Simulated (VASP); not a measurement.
# MnSi (Pm-3m) in VASP: notebook

MnSi is run at these levels: PBEsol-based global hybrid with 25 % exact exchange, HF; tasks: relaxation of cell and atoms.

All numbers are computed with VASP 6.6.1; they aren't measurements. Logs are shortened: lines on timing, memory, paths and dates and some standing lists are left out, and cuts for length are marked.

### Step 1. The cell of the first run

The structure is cubic, space group Pm-3m (No. 221). Conventional cell: a = 3.072 Å, b = 3.072 Å, c = 3.072 Å, α = 90.00°, β = 90.00°, γ = 90.00°. Mn (site symmetry m-3m) has 8 Si at 2.66 Å and 6 Mn at 3.07 Å within 3.5 Å. Within 3.5 Å of Si (site symmetry m-3m) lie 8 Mn at 2.66 Å and 6 Si at 3.07 Å.

### Step 2. Relaxation of cell and atoms, PBEsol-based global hybrid with 25 % exact exchange, collinear spin, ferromagnetic start

POSCAR reads:

```
MnSi
1.0
    3.0721807200      0.0000000000      0.0000000000
    0.0000000000      3.0721807200      0.0000000000
    0.0000000000      0.0000000000      3.0721807200
Mn Si
1 1
Direct
    0.0000000000      0.0000000000      0.0000000000
    0.5000000000      0.5000000000      0.5000000000
```

INCAR.step1 reads:

```
PREC = Accurate
ENCUT = 600
EDIFF = 1E-5
ISMEAR = -1
SIGMA = 0.05
LREAL = False
LASPH = True
NELM = 150
ALGO = Normal
LWAVE = True
LCHARG = False
ISPIN = 2
MAGMOM = 4 0
LORBIT = 11
LMAXMIX = 4
GGA = PE
NBANDS = 20
KPAR = 4
```

INCAR.step2 reads:

```
PREC = Accurate
ENCUT = 600
EDIFF = 1E-6
ISMEAR = -1
SIGMA = 0.05
LREAL = False
LASPH = True
NELM = 150
ALGO = Normal
ISIF = 3
LWAVE = False
LCHARG = False
ISPIN = 2
MAGMOM = 4 0
LORBIT = 11
LMAXMIX = 4
GGA = PS
LHFCALC = True
AEXX = 0.25
PRECFOCK = Normal
IBRION = 2
NSW = 60
EDIFFG = -0.01
ISTART = 1
KPAR = 4
```

KPOINTS reads:

```
regular mesh
0
Gamma
  5 5 5
```

Potentials or basis: VASP PAW PBE potentials, release 64 (Mn_pv, Si).

On the command line:

```sh
> cat potpaw_PBE.64/Mn_pv/POTCAR potpaw_PBE.64/Si/POTCAR > POTCAR
> cp INCAR.step1 INCAR
> mpirun -np 4 vasp_std > vasp.out
> cp INCAR.step2 INCAR
> mpirun -np 4 vasp_std > vasp.out
```

OUTCAR:

```text
PREC = Accurate
   ENCUT = 600
   EDIFF = 1E-6
   ISMEAR = -1
   LREAL = False
   LASPH = True
   NELM = 150
   ISIF = 3
   ISPIN = 2
   LORBIT = 11
   GGA = PS
   LHFCALC = True
   AEXX = 0.25
   PRECFOCK = Normal
   IBRION = 2
   NSW = 60
   EDIFFG = -0.01
   ISTART = 1

 ion  position               nearest neighbor table
   1  0.000  0.000  0.000-   2 2.66   2 2.66   2 2.66   2 2.66   2 2.66   2 2.66   2 2.66   2 2.66

   2  0.500  0.500  0.500-   1 2.66   1 2.66   1 2.66   1 2.66   1 2.66   1 2.66   1 2.66   1 2.66

  LATTYP: Found a simple cubic cell.
 ALAT       =     3.0721807200

  Lattice vectors:

 A1 = (   3.0721807200,   0.0000000000,   0.0000000000)
 A2 = (   0.0000000000,   3.0721807200,   0.0000000000)
 A3 = (   0.0000000000,   0.0000000000,   3.0721807200)

Analysis of symmetry for initial positions (statically):
=====================================================================
 Subroutine PRICEL returns:
 Original cell was already a primitive cell.

 Routine SETGRP: Setting up the symmetry group for a
 simple cubic supercell.

 Subroutine GETGRP returns: Found 48 space group operations
 (whereof 48 operations were pure point group operations)
 out of a pool of 48 trial point group operations.

The static configuration has the point symmetry O_h .

Analysis of symmetry for dynamics (positions and initial velocities):
=====================================================================
 Subroutine PRICEL returns:
 Original cell was already a primitive cell.

 Routine SETGRP: Setting up the symmetry group for a
 simple cubic supercell.

 Subroutine GETGRP returns: Found 48 space group operations
 (whereof 48 operations were pure point group operations)
 out of a pool of 48 trial point group operations.

The dynamic configuration has the point symmetry O_h .

Analysis of structural, dynamic, and magnetic symmetry:
=====================================================================
 Subroutine PRICEL returns:
 Original cell was already a primitive cell.

 Routine SETGRP: Setting up the symmetry group for a
 simple cubic supercell.

 Subroutine GETGRP returns: Found 48 space group operations
 (whereof 48 operations were pure point group operations)
 out of a pool of 48 trial point group operations.

The overall configuration has the point symmetry O_h .
[... 119 lines left out ...]
   ENCUTFOCK=  -1.0 apply spherical cutoff to Coloumb kernel
   IVDW    =     0    specifies the selected vdW correction
   LEPSILON=     F    determine dielectric tensor
   LRPA    =     F    only Hartree local field effects (RPA)
 conjugate gradient relaxation of ions
 spin polarized calculation
  energy-cutoff  :      600.00
  volume of cell :       29.00
 maximum number of plane-waves:       984
 NGX is ok and might be reduce to    28

--------------------------------------- Ionic step        1  -------------------------------------------

 number of electron      17.0000001 magnetization       3.4332681

 Free energy of the ion-electron system (eV)
  ---------------------------------------------------
  ext. energy  EPLUGINS =         0.00000000
  ---------------------------------------------------
  free energy    TOTEN  =       -21.00877420 eV

  energy without entropy =      -21.00601822  energy(sigma->0) =      -21.00739621

------------------------ aborting loop because EDIFF is reached ----------------------------------------

  FORCE on cell =-STRESS in cart. coord.  units (eV):
  Direction    XX          YY          ZZ          XY          YZ          ZX
  --------------------------------------------------------------------------------------
  -------------------------------------------------------------------------------------
  Total       -1.0184961     -1.0184961     -1.0184961     -0.0000000      0.0000000      0.0000000
  in kB      -56.2768339    -56.2768339    -56.2768339     -0.0000000      0.0000000      0.0000000
  external PRESSURE =     -56.2768339 kB  Pullay stress =       0.0000000 kB
[... 59 lines left out ...]
--------------------------------------- Ionic step        3  -------------------------------------------

 number of electron      16.9999991 magnetization       3.4319986

 Free energy of the ion-electron system (eV)
  ---------------------------------------------------
  ext. energy  EPLUGINS =         0.00000000
  ---------------------------------------------------
  free energy    TOTEN  =       -21.03609253 eV

  energy without entropy =      -21.03331841  energy(sigma->0) =      -21.03470547

 E-fermi :   9.6828     XC(G=0):  -9.4270

 val. band max:        9.5627271797   @ k =   0.4000   0.2000   0.0000
 cond. band min:      10.4076518171   @ k =   0.4000   0.2000   0.2000
 fundamental gap:      0.8449246373
 Fermi energy:         9.6828290040

 spin component 1

 k-point     1 :       0.0000    0.0000    0.0000
  band No.  band energies     occupation
      1     -45.1069      1.00000
      2     -45.1069      1.00000
      3     -45.1069      1.00000
      4      -4.7992      1.00000
      5       3.4074      1.00000
      6       3.4074      1.00000
      7       5.4057      1.00000
      8       5.4057      1.00000
      9       5.4057      1.00000
     10      12.5673      0.00000
     11      12.5673      0.00000
     12      12.5673      0.00000
     13      17.4860      0.00000
     14      17.4860      0.00000
[... 138 lines left out ...]
  band No.  band energies     occupation
      1     -45.1478      1.00000
      2     -45.1478      1.00000
      3     -45.1477      1.00000
      4       1.2122      1.00000
      5       2.4866      1.00000
      6       2.4866      1.00000
      7       5.5556      1.00000
      8       5.5556      1.00000
      9       6.7186      1.00000
     10       7.9900      1.00000
     11      10.6610      0.00000
     12      10.6610      0.00000
     13      14.2772      0.00000
     14      14.2772      0.00000
 Fermi energy:         9.6828290040

 spin component 2

 k-point     1 :       0.0000    0.0000    0.0000
  band No.  band energies     occupation
      1     -39.7665      1.00000
      2     -39.7665      1.00000
      3     -39.7665      1.00000
      4      -4.8542      1.00000
      5       7.9071      1.00000
      6       7.9071      1.00000
      7      12.5883      0.00000
      8      12.5883      0.00000
      9      12.5883      0.00000
     10      13.2223      0.00000
     11      13.2223      0.00000
     12      13.2223      0.00000
     13      19.2528      0.00000
     14      19.2528      0.00000
[... 180 lines left out ...]
  FREE ENERGIE OF THE ION-ELECTRON SYSTEM (eV)
  ---------------------------------------------------
  free  energy   TOTEN  =       -21.0360925281 eV

  energy  without entropy=      -21.0333184090  energy(sigma->0) =      -21.03470547

 reached required accuracy - stopping structural energy minimisation

 total charge

# of ion       s       p       d       tot
------------------------------------------
    1        0.315   6.264   5.077  11.656
    2        0.836   0.799   0.000   1.635
--------------------------------------------------
tot          1.151   7.063   5.077  13.291

 magnetization (x)

# of ion       s       p       d       tot
------------------------------------------
    1       -0.001   0.017   3.607   3.623
    2        0.010  -0.101   0.000  -0.091
--------------------------------------------------
tot          0.009  -0.084   3.607   3.532
```

OUTCAR.step1:

```text
PREC = Accurate
   ENCUT = 600
   EDIFF = 1E-5
   ISMEAR = -1
   LREAL = False
   LASPH = True
   NELM = 150
   ISPIN = 2
[... 691 lines left out ...]

  energy  without entropy=      -14.2326198724  energy(sigma->0) =      -14.24198499

 total charge

# of ion       s       p       d       tot
------------------------------------------
    1        0.274   6.223   5.121  11.617
    2        0.758   0.768   0.000   1.526
--------------------------------------------------
tot          1.032   6.991   5.121  13.143

 magnetization (x)

# of ion       s       p       d       tot
------------------------------------------
    1        0.007   0.022   2.628   2.657
    2       -0.036  -0.082   0.000  -0.118
--------------------------------------------------
tot         -0.029  -0.060   2.628   2.539
```

It took 22 min on 4 MPI ranks of Oxide Virtual Turin-like, shared host; peak memory 0.16 GiB.

What came out:

| Item | Value |
| --- | --- |
| Free energy | -21.0361 eV |
| Relaxed volume | 13.76 Å³/atom |
| Relaxed cell | a = 3.019 Å, b = 3.019 Å, c = 3.019 Å, α = 90.00°, β = 90.00°, γ = 90.00° |
| Space group after relaxing (to 0.1 Å) | Pm-3m (No. 221) |
| Energy gained by relaxing | 13.7 meV/atom |
| Ionic steps | 3 |
| Pressure after relaxing | 0.0 GPa |
| Net moment | 3.43 μB per cell |
| Site moments | Mn +3.62; Si -0.09 μB |
| Valence electrons inside the program's atomic spheres | Mn 11.66; Si 1.64 |

Step by step:
```tsv
step	energy change (eV)	largest force (eV/Å)	pressure (GPa)	volume (Å³)
1	0.0000	0.0000	-5.63	29.00
2	-0.0217	0.0000	3.00	26.91
3	-0.0273	0.0000	0.00	27.53
```

Final structure:
```
CELL_PARAMETERS angstrom
3.01940 0.00000 0.00000
0.00000 3.01940 0.00000
0.00000 0.00000 3.01940
ATOMIC_POSITIONS crystal
Mn 0.00000 0.00000 0.00000
Si 0.50000 0.50000 0.50000
```

Levels at points of the mesh, in eV from the Fermi level:
Spin up:
| k point | band 6 | band 7 | band 8 | band 9 | band 10 | band 11 | band 12 | band 13 | band 14 |
| --- | --- | --- | --- | --- | --- | --- | --- | --- | --- |
| (0.00, 0.00, 0.00) | -6.28 | -4.28 | -4.28 | -4.28 | 2.88 | 2.88 | 2.88 | 7.80 | 7.80 |
Spin down:
| k point | band 3 | band 4 | band 5 | band 6 | band 7 | band 8 | band 9 | band 10 | band 11 | band 12 |
| --- | --- | --- | --- | --- | --- | --- | --- | --- | --- | --- |
| (0.00, 0.00, 0.00) | -49.45 | -14.54 | -1.78 | -1.78 | 2.91 | 2.91 | 2.91 | 3.54 | 3.54 | 3.54 |

Caveat: the k points lie up to 0.42 Å⁻¹ apart in the final cell; the PAW data sets were made with another functional, which shifts forces and pressure a little.

### Step 3. Relaxation of cell and atoms, HF, collinear spin, ferromagnetic start

POSCAR is that of step 2.

INCAR.step1 reads:

```
SYSTEM = MnSi
  ALGO = Normal
  EDIFF = 1E-5
  ENCUT = 600
  GGA = PE
  ISMEAR = -1
  ISPIN = 2
  KPAR = 4
  LASPH = .True.
  LCHARG = .False.
  LMAXMIX = 4
  LORBIT = 11
  LREAL = .False.
  LWAVE = .True.
  MAGMOM = 4 0
  NBANDS = 20
  NELM = 150
  PREC = Accurate
  SIGMA = 0.05
```

INCAR.step2 reads:

```
SYSTEM = MnSi
  AEXX = 1.0
  AGGAC = 0.0
  ALDAC = 0.0
  ALGO = Normal
  EDIFF = 1E-6
  EDIFFG = -0.01
  ENCUT = 600
  GGA = PE
  IBRION = 2
  ISIF = 3
  ISMEAR = -1
  ISPIN = 2
  ISTART = 1
  KPAR = 4
  LASPH = .True.
  LCHARG = .False.
  LHFCALC = .True.
  LMAXMIX = 4
  LORBIT = 11
  LREAL = .False.
  LWAVE = .False.
  MAGMOM = 4 0
  NELM = 150
  NSW = 60
  PREC = Accurate
  PRECFOCK = Normal
  SIGMA = 0.05
```

KPOINTS reads:

```
k-points
0
Gamma
  5 5 5
  0 0 0
```

Potentials or basis: VASP PAW PBE potentials, release 64 (Mn_pv, Si).

On the command line:

```sh
> cat potpaw_PBE.64/Mn_pv/POTCAR potpaw_PBE.64/Si/POTCAR > POTCAR
> cp INCAR.step1 INCAR
> mpirun -np 4 vasp_std > vasp.out
> cp INCAR.step2 INCAR
> mpirun -np 4 vasp_std > vasp.out
```

Wall time 67 min (4 MPI ranks of Oxide Virtual Turin-like, shared host); peak memory 0.17 GiB.

It converged, with:

```
Free energy                                           : -40.7968 eV
Relaxed volume                                        : 21.39 Å³/atom
Relaxed cell                                          : a = 3.497 Å, b = 3.497 Å, c = 3.497 Å, α = 90.00°, β = 90.00°, γ = 90.00°
Space group after relaxing (to 0.1 Å)                 : Pm-3m (No. 221)
Energy gained by relaxing                             : 571.0 meV/atom
Ionic steps                                           : 4
Pressure after relaxing                               : 0.0 GPa
Net moment                                            : 4.01 μB per cell
Site moments                                          : Mn +4.74; Si -0.38 μB
Valence electrons inside the program's atomic spheres : Mn 11.20; Si 1.72
```

The path:
```tsv
step	energy change (eV)	largest force (eV/Å)	pressure (GPa)	volume (Å³)
1	0.0000	0.0000	36.28	29.00
2	-1.1234	0.0000	-2.40	45.07
3	-1.1409	0.0000	0.62	42.23
4	-1.1419	0.0000	-0.03	42.77
```

Final structure:
```
Mn Si
1.0
     3.49727    0.00000    0.00000
     0.00000    3.49727    0.00000
     0.00000    0.00000    3.49727
Mn Si
1 1
Direct
  0.00000 0.00000 0.00000
  0.50000 0.50000 0.50000
```

Levels at points of the mesh, in eV from the Fermi level:
Spin up:
```tsv
k point	band 8	band 9	band 10	band 11	band 12	band 13
(0.00, 0.00, 0.00)	-14.70	-14.70	3.46	3.46	3.46	5.49
```
Spin down:
| k point | band 4 | band 5 | band 6 | band 7 | band 8 | band 9 |
| --- | --- | --- | --- | --- | --- | --- |
| (0.00, 0.00, 0.00) | -18.62 | 1.36 | 1.36 | 1.36 | 3.85 | 3.85 |

Caveat: the k points lie up to 0.36 Å⁻¹ apart in the final cell; the volume moved by over 15 % at a fixed basis, so the end points are rough; the PAW data sets were made with another functional, which shifts forces and pressure a little.
